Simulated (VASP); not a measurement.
# ZrH4 (P2/m) in VASP: single point with PBE

Aim: the single point of ZrH4 with PBE.

Program: VASP 6.6.1. These are calculated values, not measurements. Logs are shortened: lines on timing, memory, paths and dates and some standing lists are left out, and cuts for length are marked.

## Step 1: The cell of the first run

Symmetry: P2/m, No. 10, monoclinic system. The conventional cell has a = 3.022 Å, b = 5.766 Å, c = 5.430 Å, α = 90.00°, β = 91.37°, γ = 90.00°. Within 2.8 Å of Zr (site symmetry 2/m) lie 12 H at 2.11 to 2.15 Å. Within 2.9 Å of Zr (site symmetry 2/m) lie 12 H at 2.15 to 2.85 Å. H (site symmetry 1) has 6 H at 2.08 to 2.73 Å and 3 Zr at 2.11 to 2.15 Å within 2.8 Å. H (site symmetry 1) has 1 H at 0.87 Å within 1.2 Å.

## Step 2: Single point, PBE

Input file INCAR:

```
SYSTEM = ZrH4
PREC = Accurate
ENCUT = 520
EDIFF = 1E-6
ISMEAR = 0
SIGMA = 0.1
LREAL = .False.
LASPH = .True.
NELM = 80
ALGO = Normal
ISIF = 2
LWAVE = .False.
LCHARG = .False.
GGA = PE
NBANDS = 27
```

Input file KPOINTS:

```
regular mesh
0
Gamma
  12 8 8
  0 0 0
```

Input file POSCAR:

```
ZrH4
1.0
    3.0217417694      0.0000000000      0.0015513035
    0.0000000000      5.7659935233      0.0000000000
   -0.1328743544      0.0000000000      5.4285259776
Zr H
2 8
Direct
    0.5000000000      0.0000000000      0.5000000000
    0.0000000000      0.5000000000      0.5000000000
    0.5087148173      0.6862298340      0.6992025387
    0.0117578582      0.0753417206      0.7687854754
    0.9882421418      0.9246582794      0.2312145246
    0.4912851827      0.3137701660      0.3007974613
    0.0117578582      0.9246582794      0.7687854754
    0.5087148173      0.3137701660      0.6992025387
    0.9882421418      0.0753417206      0.2312145246
    0.4912851827      0.6862298340      0.3007974613
```

Potentials or basis: VASP PAW PBE potentials, release 64 (Zr_sv, H).

On the command line:

```
$ cat potpaw_PBE.64/Zr_sv/POTCAR potpaw_PBE.64/H/POTCAR > POTCAR
$ mpirun -np 1 vasp_std > vasp.out
```

OUTCAR:

```text
SYSTEM = ZrH4
   PREC = Accurate
   ENCUT = 520
   EDIFF = 1E-6
   ISMEAR = 0
   LREAL = .False.
   LASPH = .True.
   NELM = 80
   ISIF = 2
   GGA = PE

 ion  position               nearest neighbor table
   1  0.500  0.000  0.500-   3 2.11   6 2.11   8 2.11  10 2.11   7 2.14   5 2.14   9 2.14   4 2.14
                             4 2.15   7 2.15   5 2.15   9 2.15   2 3.25   2 3.25   2 3.25   2 3.25
   2  0.000  0.500  0.500-   3 2.15   6 2.15   8 2.15  10 2.15   3 2.15   8 2.15   6 2.15  10 2.15
                             1 3.25   1 3.25   1 3.25   1 3.25
   3  0.509  0.686  0.699-   1 2.11   2 2.15   2 2.15
   4  0.012  0.075  0.769-   7 0.87   1 2.14   1 2.15
   5  0.988  0.925  0.231-   9 0.87   1 2.14   1 2.15
   6  0.491  0.314  0.301-   1 2.11   2 2.15   2 2.15
   7  0.012  0.925  0.769-   4 0.87   1 2.14   1 2.15
   8  0.509  0.314  0.699-   1 2.11   2 2.15   2 2.15
   9  0.988  0.075  0.231-   5 0.87   1 2.14   1 2.15
  10  0.491  0.686  0.301-   1 2.11   2 2.15   2 2.15

  LATTYP: Found a simple monoclinic cell.
 ALAT       =     3.0217421676
 B/A-ratio  =     1.9081686006
 C/A-ratio  =     1.7970268870
 COS(beta)  =    -0.0239565006

  Lattice vectors:

 A1 = (   3.0217417694,   0.0000000000,   0.0015513035)
 A2 = (   0.0000000000,   5.7659935233,   0.0000000000)
 A3 = (  -0.1328743544,   0.0000000000,   5.4285259776)

Analysis of symmetry for initial positions (statically):
=====================================================================
 Subroutine PRICEL returns:
 Original cell was already a primitive cell.

 Routine SETGRP: Setting up the symmetry group for a
 simple monoclinic supercell.

 Subroutine GETGRP returns: Found  4 space group operations
 (whereof  4 operations were pure point group operations)
 out of a pool of  4 trial point group operations.

The static configuration has the point symmetry C_2h.

Analysis of symmetry for dynamics (positions and initial velocities):
=====================================================================
 Subroutine PRICEL returns:
 Original cell was already a primitive cell.

 Routine SETGRP: Setting up the symmetry group for a
 simple monoclinic supercell.

 Subroutine GETGRP returns: Found  4 space group operations
 (whereof  4 operations were pure point group operations)
 out of a pool of  4 trial point group operations.

The dynamic configuration has the point symmetry C_2h.

 Subroutine INISYM returns: Found  4 space group operations
[... 115 lines left out ...]
   EDIFFG = 0.1E-04   stopping-criterion for IOM
   NSW    =      0    number of steps for IOM
   IBRION =     -1    ionic relax: 0-MD 1-quasi-New 2-CG
   NFREE  =      0    steps in history (QN), initial steepest desc. (CG)
   ISIF   =      2    stress and relaxation
   ISYM   =      2    0-nonsym 1-usesym 2-fastsym
   POTIM  = 0.5000    time-step for ionic-motion
   TEBEG  =    0.0;   TEEND  =   0.0 temperature during run
   PSTRESS=    0.0 pullay stress
   NELECT =      32.0000    total number of electrons
   NUPDOWN=      -1.0000    fix difference up-down
   EMIN   =  10.00;   EMAX   =-10.00  energy-range for DOS
   EFERMI =   0.00;   METHOD = LEGACY
   ISMEAR =     0;   SIGMA  =   0.10  broadening in eV -4-tet -1-fermi 0-gaus
   EFERMI_NEDOS =   21; number of points for ismear=-14 and -15
   IALGO  =     38    algorithm
   IMIX   =      4    mixing-type and parameters
     AMIX     =   0.40;   BMIX     =  1.00
     AMIX_MAG =   1.60;   BMIX_MAG =  1.00
  volume/ion in A,a.u.               =       9.46        63.83
  Fermi-wavevector in a.u.,A,eV,Ry     =   1.140736  2.155679 17.704975  1.301279
  Thomas-Fermi vector in A             =   2.277438
   LORBIT       =      0    0 simple, 1 ext, 2 COOP (PROOUT), +10 PAW based schemes
   GGA     = PE    functional components
   LHFCALC =     F    Hartree Fock is set to
   AEXX    =    0.0000 exact exchange contribution
   IVDW    =     0    specifies the selected vdW correction
   LEPSILON=     F    determine dielectric tensor
   LRPA    =     F    only Hartree local field effects (RPA)
 non-spin polarized calculation
 Gauss-broadening in eV      SIGMA  =   0.10
  energy-cutoff  :      520.00
  volume of cell :       94.58
 maximum number of plane-waves:      2568
   NGX = 11   NGY = 21   NGZ = 21

 number of electron      31.9999994 magnetization

 Free energy of the ion-electron system (eV)
  ---------------------------------------------------
  ext. energy  EPLUGINS =         0.00000000
  ---------------------------------------------------
  free energy    TOTEN  =       -44.47211087 eV

  energy without entropy =      -44.45917556  energy(sigma->0) =      -44.46564322

 E-fermi :   4.4959     XC(G=0):  -9.0526

 val. band max:        4.4898725039   @ k =   0.3333   0.5000   0.0000
 cond. band min:       4.4961685613   @ k =   0.5000   0.1250   0.1250
 fundamental gap:      0.0062960574
 Fermi energy:         4.4959132929

 k-point     1 :       0.0000    0.0000    0.0000
  band No.  band energies     occupation
      1     -45.0101      2.00000
      2     -44.6942      2.00000
      3     -23.2921      2.00000
      4     -23.2348      2.00000
      5     -22.9839      2.00000
      6     -22.5452      2.00000
[... 709 lines left out ...]
     26       9.8519      0.00000
     27      11.0657      0.00000

 [... further k-points ...]
[... 5 lines left out ...]
  --------------------------------------------------------------------------------------
  -------------------------------------------------------------------------------------
  Total       -0.0243302     -0.0187867     -0.0860671      0.0000000      0.0000000      0.0037456
  in kB       -0.4121334     -0.3182307     -1.4579047      0.0000000      0.0000000      0.0634471
  external PRESSURE =      -0.7294229 kB  Pullay stress =       0.0000000 kB

 VOLUME and BASIS-vectors are now :
 -----------------------------------------------------------------------------
  energy-cutoff  :      520.00
  volume of cell :       94.58
      direct lattice vectors                 reciprocal lattice vectors
     3.021741769  0.000000000  0.001551303     0.330930804  0.000000000  0.008100213
     0.000000000  5.765993523  0.000000000     0.000000000  0.173430649  0.000000000
    -0.132874354  0.000000000  5.428525978    -0.000094570  0.000000000  0.184209754

 POSITION                                       TOTAL-FORCE (eV/Angst)
 -----------------------------------------------------------------------------------
      1.44443      0.00000      2.71504         0.000000      0.000000      0.000000
     -0.06644      2.88300      2.71426         0.000000      0.000000      0.000000
      1.44430      3.95680      3.79643        -0.000132     -0.000364      0.003006
     -0.06662      0.43442      4.17339         0.000062      0.004757      0.004227
      2.95549      5.33157      1.25669        -0.000062     -0.004757     -0.004227
      1.44457      1.80920      1.63365         0.000132      0.000364     -0.003006
     -0.06662      5.33157      4.17339         0.000062     -0.004757      0.004227
      1.44430      1.80920      3.79643        -0.000132      0.000364      0.003006
      2.95549      0.43442      1.25669        -0.000062      0.004757     -0.004227
      1.44457      3.95680      1.63365         0.000132     -0.000364     -0.003006
 -----------------------------------------------------------------------------------
    total drift:                                0.000000      0.000000     -0.000000

  FREE ENERGIE OF THE ION-ELECTRON SYSTEM (eV)
  ---------------------------------------------------
  free  energy   TOTEN  =       -44.4721108708 eV

  energy  without entropy=      -44.4591755624  energy(sigma->0) =      -44.46564322
```

OSZICAR:

```text
N       E                     dE             d eps       ncg     rms          rms(c)
DAV:   1     0.238433191157E+03    0.23843E+03   -0.15595E+04 13516   0.110E+03
DAV:   2    -0.273335562841E+02   -0.26577E+03   -0.25493E+03 16062   0.315E+02
DAV:   3    -0.468555628389E+02   -0.19522E+02   -0.19304E+02 23973   0.657E+01
DAV:   4    -0.477196799744E+02   -0.86412E+00   -0.86084E+00 18219   0.132E+01
DAV:   5    -0.477607449535E+02   -0.41065E-01   -0.41060E-01 20307   0.174E+00    0.244E+01
DAV:   6    -0.451101878143E+02    0.26506E+01   -0.27832E+00 15611   0.101E+01    0.994E+00
DAV:   7    -0.445224623818E+02    0.58773E+00   -0.16246E+00 19280   0.641E+00    0.183E+00
DAV:   8    -0.444832632985E+02    0.39199E-01   -0.15402E-01 18786   0.284E+00    0.121E+00
DAV:   9    -0.444701450791E+02    0.13118E-01   -0.63862E-02 16115   0.164E+00    0.355E-01
DAV:  10    -0.444709682747E+02   -0.82320E-03   -0.47500E-03 17665   0.517E-01    0.127E-01
DAV:  11    -0.444718023778E+02   -0.83410E-03   -0.76066E-04 16091   0.165E-01    0.569E-02
DAV:  12    -0.444720950459E+02   -0.29267E-03   -0.34830E-04 17283   0.844E-02    0.317E-02
DAV:  13    -0.444721076205E+02   -0.12575E-04   -0.46659E-05 17340   0.431E-02    0.735E-03
DAV:  14    -0.444721102191E+02   -0.25986E-05   -0.58764E-06 17618   0.131E-02    0.404E-03
DAV:  15    -0.444721108708E+02   -0.65171E-06   -0.12597E-06 13189   0.534E-03
   1 F= -.44472111E+02 E0= -.44465643E+02  d E =-.129353E-01
```

stdout:

```text
POSCAR found type information on POSCAR ZrH
 POSCAR found :  2 types and      10 ions
 scaLAPACK will be used
 LDA part: xc-table for (Slater+PW92), standard interpolation
 POSCAR, INCAR and KPOINTS ok, starting setup
 FFT: planning ... GRIDC
 FFT: planning ... GRID_SOFT
 FFT: planning ... GRID
 WAVECAR not read
 entering main loop
```

It took 6.4 min on 1 thread of Intel Xeon Platinum 8488C (Sapphire Rapids), shared host; peak memory 0.58 GiB.

What came out:

```
Free energy            : -44.4721 eV
Pressure               : -0.1 GPa
Largest force          : 0.006 eV/Å
Band gap on the k mesh : zero (bands 16 and 17 overlap by 1.09 eV)
```

Forces in eV/Å, atoms in the order of the input:
```
Zr   0.000  0.000  0.000
Zr   0.000  0.000  0.000
H    0.000  0.000  0.003
H    0.000  0.005  0.004
H    0.000 -0.005 -0.004
H    0.000  0.000 -0.003
H    0.000 -0.005  0.004
H    0.000  0.000  0.003
H    0.000  0.005 -0.004
H    0.000  0.000 -0.003
```

Levels at points of the mesh, in eV from the Fermi level:
| k point | band 14 | band 15 | band 16 | band 17 | band 18 | band 19 |
| --- | --- | --- | --- | --- | --- | --- |
| (0.00, 0.00, 0.00) | -3.06 | -2.48 | -0.93 | -0.39 | 1.17 | 1.93 |
| (0.50, 0.00, 0.00) | -2.94 | -2.62 | -0.04 | -0.03 | 0.58 | 0.94 |
| (0.00, 0.50, 0.00) | -2.88 | -1.92 | -1.81 | -0.47 | 2.04 | 2.12 |
| (0.50, 0.50, 0.00) | -3.72 | -1.45 | -0.33 | 0.70 | 1.14 | 1.26 |
| (0.00, 0.00, 0.50) | -3.67 | -1.88 | -0.67 | 0.21 | 1.18 | 1.87 |
| (0.50, 0.00, 0.50) | -3.15 | -2.50 | -0.37 | 0.67 | 0.75 | 1.57 |
| (0.00, 0.50, 0.50) | -3.10 | -1.50 | -1.33 | 0.18 | 1.35 | 2.06 |
| (0.50, 0.50, 0.50) | -3.60 | -1.95 | 0.46 | 1.06 | 1.19 | 1.19 |
